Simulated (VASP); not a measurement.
# PaH (Fm-3m) in VASP: single point with PBE+U

Aim: the single point of PaH with PBE+U.

All numbers are computed with VASP 6.6.1; they aren't measurements. Logs are shortened: lines on timing, memory, paths and dates and some standing lists are left out, and cuts for length are marked.

**1. The cell of the first run**

It takes space group Fm-3m (No. 225, cubic). Conventional cell: a = 4.984 Å, b = 4.984 Å, c = 4.984 Å, α = 90.00°, β = 90.00°, γ = 90.00°. Within 3.3 Å of Pa (site symmetry m-3m) lie 6 H at 2.49 Å. Within 3.3 Å of H (site symmetry m-3m) lie 6 Pa at 2.49 Å.

**2. Single point, PBE+U**

INCAR

```
ALGO     = Fast           # electronic algorithm
EDIFF    = 1E-6           # SCF threshold, eV
ENCUT    = 520            # plane-wave cutoff, eV
GGA      = PE             # functional
ISIF     = 2              # what is computed and relaxed
ISMEAR   = 0              # smearing method
LASPH    = T              # aspherical terms in the spheres
LCHARG   = T              # write CHGCAR
LDAU     = T              # DFT+U
LDAUJ    = 0 0          
LDAUL    = 3 -1           # shell
LDAUPRINT= 1            
LDAUTYPE = 2            
LDAUU    = 3 0            # U, eV
LELF     = T              # ELF
LMAXMIX  = 6              # l up to which the mixer works
LREAL    = F              # projectors in reciprocal space
LVHAR    = T            
LWAVE    = F              # write WAVECAR
NBANDS   = 14             # bands
NELM     = 150            # most SCF steps
PREC     = Accurate       # precision mode
SIGMA    = 0.05           # smearing width, eV
```

KPOINTS

```
k-points
0
Gamma
  10 10 10
```

POSCAR

```
PaH
1.0
    0.0000000000      2.4918142551      2.4918142551
    2.4918142551      0.0000000000      2.4918142551
    2.4918142551      2.4918142551      0.0000000000
Pa H
1 1
Direct
    0.5000000000      0.5000000000      0.5000000000
    0.0000000000      0.0000000000      0.0000000000
```

Potentials or basis: VASP PAW PBE potentials, release 64 (Pa, H).

On the command line:

```bash
> cat potpaw_PBE.64/Pa/POTCAR potpaw_PBE.64/H/POTCAR > POTCAR
> mpirun -np 1 vasp_std > vasp.out
```

OUTCAR:

```text
EDIFF = 1E-6
   ENCUT = 520
   GGA = PE
   ISIF = 2
   ISMEAR = 0
   LASPH = T
   LREAL = F
   NELM = 150
   PREC = Accurate

 ion  position               nearest neighbor table
   1  0.500  0.500  0.500-
   2  0.000  0.000  0.000-

  LATTYP: Found a face centered cubic cell.
 ALAT       =     4.9836285102

  Lattice vectors:

 A1 = (   0.0000000000,   2.4918142551,   2.4918142551)
 A2 = (   2.4918142551,   0.0000000000,   2.4918142551)
 A3 = (   2.4918142551,   2.4918142551,   0.0000000000)

Analysis of symmetry for initial positions (statically):
=====================================================================
 Subroutine PRICEL returns:
 Original cell was already a primitive cell.

 Routine SETGRP: Setting up the symmetry group for a
 face centered cubic supercell.

 Subroutine GETGRP returns: Found 48 space group operations
 (whereof 48 operations were pure point group operations)
 out of a pool of 48 trial point group operations.

The static configuration has the point symmetry O_h .

Analysis of symmetry for dynamics (positions and initial velocities):
=====================================================================
 Subroutine PRICEL returns:
 Original cell was already a primitive cell.

 Routine SETGRP: Setting up the symmetry group for a
 face centered cubic supercell.

 Subroutine GETGRP returns: Found 48 space group operations
 (whereof 48 operations were pure point group operations)
 out of a pool of 48 trial point group operations.

The dynamic configuration has the point symmetry O_h .

 Subroutine INISYM returns: Found 48 space group operations
 (whereof 48 operations are pure point group operations),
 and found     1 'primitive' translations

----------------------------------------------------------------------------------------

                                     Primitive cell

  volume of cell :      30.9440

  direct lattice vectors                    reciprocal lattice vectors
     0.000000000  2.491814255  2.491814255    -0.200657011  0.200657011  0.200657011
     2.491814255  0.000000000  2.491814255     0.200657011 -0.200657011  0.200657011
     2.491814255  2.491814255  0.000000000     0.200657011  0.200657011 -0.200657011

  length of vectors
     3.523957514  3.523957514  3.523957514     0.347548138  0.347548138  0.347548138

  position of ions in fractional coordinates (direct lattice)
     0.500000000  0.500000000  0.500000000
     0.000000000  0.000000000  0.000000000

  ion indices of the primitive-cell ions
   primitive index   ion index
                 1           1
                 2           2

----------------------------------------------------------------------------------------

 KPOINTS: k-points

Automatic generation of k-mesh.
 Grid dimensions read from file:
 generate k-points for:   10   10   10

 Generating k-lattice:

  Cartesian coordinates                     Fractional coordinates (reciprocal lattice)
    -0.020065701  0.020065701  0.020065701     0.100000000  0.000000000  0.000000000
     0.020065701 -0.020065701  0.020065701     0.000000000  0.100000000  0.000000000
     0.020065701  0.020065701 -0.020065701     0.000000000  0.000000000  0.100000000

  Length of vectors
[... 85 lines left out ...]
   LHFCALC =     F    Hartree Fock is set to
   AEXX    =    0.0000 exact exchange contribution
   IVDW    =     0    specifies the selected vdW correction
   LEPSILON=     F    determine dielectric tensor
   LRPA    =     F    only Hartree local field effects (RPA)
 non-spin polarized calculation
 RMM-DIIS sequential band-by-band and
 Gauss-broadening in eV      SIGMA  =   0.05
  energy-cutoff  :      520.00
  volume of cell :       30.94
 maximum number of plane-waves:       869
 NGX is ok and might be reduce to    28
   NGX = 13   NGY = 13   NGZ = 13

atom =   1  type =  1  l = 3

 onsite density matrix

spin component  1

  0.0630 -0.0000  0.0133  0.0000 -0.0000  0.0000 -0.0000
 -0.0000  0.1376 -0.0000 -0.0000  0.0000 -0.0000  0.0000
  0.0133 -0.0000  0.0562  0.0000  0.0000 -0.0000 -0.0000
  0.0000 -0.0000  0.0000  0.0733  0.0000 -0.0000 -0.0000
 -0.0000  0.0000  0.0000  0.0000  0.0562  0.0000 -0.0133
  0.0000 -0.0000 -0.0000 -0.0000  0.0000  0.0459 -0.0000
 -0.0000  0.0000 -0.0000 -0.0000 -0.0133 -0.0000  0.0630

spin component  2

  0.0630 -0.0000  0.0133  0.0000 -0.0000  0.0000 -0.0000
 -0.0000  0.1376 -0.0000 -0.0000  0.0000 -0.0000  0.0000
  0.0133 -0.0000  0.0562  0.0000  0.0000 -0.0000 -0.0000
  0.0000 -0.0000  0.0000  0.0733  0.0000 -0.0000 -0.0000
 -0.0000  0.0000  0.0000  0.0000  0.0562  0.0000 -0.0133
  0.0000 -0.0000 -0.0000 -0.0000  0.0000  0.0459 -0.0000
 -0.0000  0.0000 -0.0000 -0.0000 -0.0133 -0.0000  0.0630

 occupancies and eigenvectors

  o =  0.0459  v =  0.0037 -0.0000 -0.0048 -0.0000  0.7904  0.0186  0.6123  0.0000  0.0000  0.0000  0.0000  0.0000  0.0000  0.0000      0.0000  0.0000  0.0000  0.0000  0.0000  0.0000  0.0000  0.0000  0.0000  0.0000  0.0000  0.0000  0.0000  0.0000
  o =  0.0459  v =  0.0000  0.0000  0.0000  0.0000  0.0000  0.0000  0.0000  0.0037 -0.0000 -0.0048 -0.0000  0.7904  0.0186  0.6123      0.0000  0.0000  0.0000  0.0000  0.0000  0.0000  0.0000  0.0000  0.0000  0.0000  0.0000  0.0000  0.0000  0.0000
  o =  0.0459  v =  0.6123 -0.0000 -0.7905  0.0000 -0.0045 -0.0158 -0.0035  0.0000  0.0000  0.0000  0.0000  0.0000  0.0000  0.0000      0.0000  0.0000  0.0000  0.0000  0.0000  0.0000  0.0000  0.0000  0.0000  0.0000  0.0000  0.0000  0.0000  0.0000
  o =  0.0459  v =  0.0000  0.0000  0.0000  0.0000  0.0000  0.0000  0.0000  0.6123 -0.0000 -0.7905  0.0000 -0.0045 -0.0158 -0.0035      0.0000  0.0000  0.0000  0.0000  0.0000  0.0000  0.0000  0.0000  0.0000  0.0000  0.0000  0.0000  0.0000  0.0000
  o =  0.0459  v =  0.0096 -0.0000 -0.0124  0.0000 -0.0148  0.9997 -0.0114  0.0000  0.0000  0.0000  0.0000  0.0000  0.0000  0.0000      0.0000  0.0000  0.0000  0.0000  0.0000  0.0000  0.0000  0.0000  0.0000  0.0000  0.0000  0.0000  0.0000  0.0000
  o =  0.0459  v =  0.0000  0.0000  0.0000  0.0000  0.0000  0.0000  0.0000  0.0096 -0.0000 -0.0124  0.0000 -0.0148  0.9997 -0.0114      0.0000  0.0000  0.0000  0.0000  0.0000  0.0000  0.0000  0.0000  0.0000  0.0000  0.0000  0.0000  0.0000  0.0000
  o =  0.0733  v =  0.0000  0.0000  0.0000  0.0000  0.0000  0.0000  0.0000  0.0183 -0.0000  0.0142 -0.9995 -0.0131  0.0000  0.0169      0.0000  0.0000  0.0000  0.0000  0.0000  0.0000  0.0000  0.0000  0.0000  0.0000  0.0000  0.0000  0.0000  0.0000
  o =  0.0733  v =  0.0183 -0.0000  0.0142 -0.9995 -0.0131  0.0000  0.0169  0.0000  0.0000  0.0000  0.0000  0.0000  0.0000  0.0000      0.0000  0.0000  0.0000  0.0000  0.0000  0.0000  0.0000  0.0000  0.0000  0.0000  0.0000  0.0000  0.0000  0.0000
  o =  0.0733  v =  0.0000  0.0000  0.0000  0.0000  0.0000  0.0000  0.0000 -0.0185  0.0000 -0.0143 -0.0219  0.6121 -0.0000 -0.7902      0.0000  0.0000  0.0000  0.0000  0.0000  0.0000  0.0000  0.0000  0.0000  0.0000  0.0000  0.0000  0.0000  0.0000
  o =  0.0733  v = -0.0185  0.0000 -0.0143 -0.0219  0.6121 -0.0000 -0.7902  0.0000  0.0000  0.0000  0.0000  0.0000  0.0000  0.0000      0.0000  0.0000  0.0000  0.0000  0.0000  0.0000  0.0000  0.0000  0.0000  0.0000  0.0000  0.0000  0.0000  0.0000
  o =  0.0733  v =  0.0000  0.0000  0.0000  0.0000  0.0000  0.0000  0.0000  0.7901  0.0000  0.6120  0.0227  0.0146  0.0000 -0.0189      0.0000  0.0000  0.0000  0.0000  0.0000  0.0000  0.0000  0.0000  0.0000  0.0000  0.0000  0.0000  0.0000  0.0000
  o =  0.0733  v =  0.7901  0.0000  0.6120  0.0227  0.0146  0.0000 -0.0189  0.0000  0.0000  0.0000  0.0000  0.0000  0.0000  0.0000      0.0000  0.0000  0.0000  0.0000  0.0000  0.0000  0.0000  0.0000  0.0000  0.0000  0.0000  0.0000  0.0000  0.0000
  o =  0.1376  v =  0.0000  0.0000  0.0000  0.0000  0.0000  0.0000  0.0000 -0.0000  1.0000 -0.0000  0.0000  0.0000 -0.0000  0.0000      0.0000  0.0000  0.0000  0.0000  0.0000  0.0000  0.0000  0.0000  0.0000  0.0000  0.0000  0.0000  0.0000  0.0000
  o =  0.1376  v = -0.0000  1.0000 -0.0000  0.0000  0.0000 -0.0000  0.0000  0.0000  0.0000  0.0000  0.0000  0.0000  0.0000  0.0000      0.0000  0.0000  0.0000  0.0000  0.0000  0.0000  0.0000  0.0000  0.0000  0.0000  0.0000  0.0000  0.0000  0.0000

 number of electron      14.0000000 magnetization

 Free energy of the ion-electron system (eV)
  ---------------------------------------------------
  ext. energy  EPLUGINS =         0.00000000
  ---------------------------------------------------
  free energy    TOTEN  =       -11.33372772 eV

  energy without entropy =      -11.32987684  energy(sigma->0) =      -11.33180228

 E-fermi :  11.2975     XC(G=0): -11.5628

 val. band max:       11.2871691237   @ k =  -0.3000   0.1000   0.0000
 cond. band min:      11.3151110002   @ k =   0.5000   0.1000   0.0000
 fundamental gap:      0.0279418765
 Fermi energy:        11.2974531589

 k-point     1 :       0.0000    0.0000    0.0000
  band No.  band energies     occupation
      1     -32.0159      2.00000
      2      -7.2131      2.00000
      3      -7.2131      2.00000
      4      -7.2131      2.00000
      5       3.0994      2.00000
      6      10.7863      2.00000
      7      11.6511      0.00000
      8      11.6511      0.00000
      9      11.6511      0.00000
     10      11.7875      0.00000
     11      11.7875      0.00000
     12      11.7875      0.00000
     13      13.2784      0.00000
     14      13.2784      0.00000
[... 377 lines left out ...]
      1     -31.8118      2.00000
      2      -8.9101      2.00000
      3      -7.9022      2.00000
      4      -7.8211      2.00000
      5       4.5931      2.00000
      6       8.7661      2.00000
      7      11.2678      1.59854
      8      11.9858      0.00000
      9      12.1083      0.00000
     10      12.2236      0.00000
     11      12.4728      0.00000
     12      12.5679      0.00000
     13      12.6741      0.00000
     14      13.9199      0.00000

 [... further k-points ...]
[... 5 lines left out ...]
  --------------------------------------------------------------------------------------
  -------------------------------------------------------------------------------------
  Total       -0.0795036     -0.0795036     -0.0795036     -0.0000000     -0.0000000      0.0000000
  in kB       -4.1164291     -4.1164291     -4.1164291     -0.0000000     -0.0000000      0.0000000
  external PRESSURE =      -4.1164291 kB  Pullay stress =       0.0000000 kB

 VOLUME and BASIS-vectors are now :
 -----------------------------------------------------------------------------
  energy-cutoff  :      520.00
  volume of cell :       30.94
      direct lattice vectors                 reciprocal lattice vectors
     0.000000000  2.491814255  2.491814255    -0.200657011  0.200657011  0.200657011
     2.491814255  0.000000000  2.491814255     0.200657011 -0.200657011  0.200657011
     2.491814255  2.491814255  0.000000000     0.200657011  0.200657011 -0.200657011

 POSITION                                       TOTAL-FORCE (eV/Angst)
 -----------------------------------------------------------------------------------
      2.49181      2.49181      2.49181        -0.000000      0.000000      0.000000
      0.00000      0.00000      0.00000         0.000000     -0.000000     -0.000000
 -----------------------------------------------------------------------------------
    total drift:                                0.000000      0.000000      0.000000

  FREE ENERGIE OF THE ION-ELECTRON SYSTEM (eV)
  ---------------------------------------------------
  free  energy   TOTEN  =       -11.3337277155 eV

  energy  without entropy=      -11.3298768446  energy(sigma->0) =      -11.33180228
```

Wall time 36 s (1 thread of Intel Xeon Platinum 8559C (Emerald Rapids), shared host); peak memory 0.18 GiB.

What came out:

```
Free energy            : -11.3337 eV
Pressure               : -0.4 GPa
Band gap on the k mesh : zero (bands 7 and 8 overlap by 0.96 eV)
```

Eigenvalues of the final occupation matrices:
```tsv
site	spin	trace	eigenvalues
site 1 f	1	0.50	0.05 0.05 0.05 0.07 0.07 0.07 0.14
site 1 f	2	0.50	0.05 0.05 0.05 0.07 0.07 0.07 0.14
```

Caveat: spin-orbit coupling is left out, which moves the levels of the heavy elements; U without spin polarisation on a metal has little footing; the U is typed as a test and isn't derived for this compound.

The gap in the log of VASP goes by the Fermi energy; the results here count the filled bands.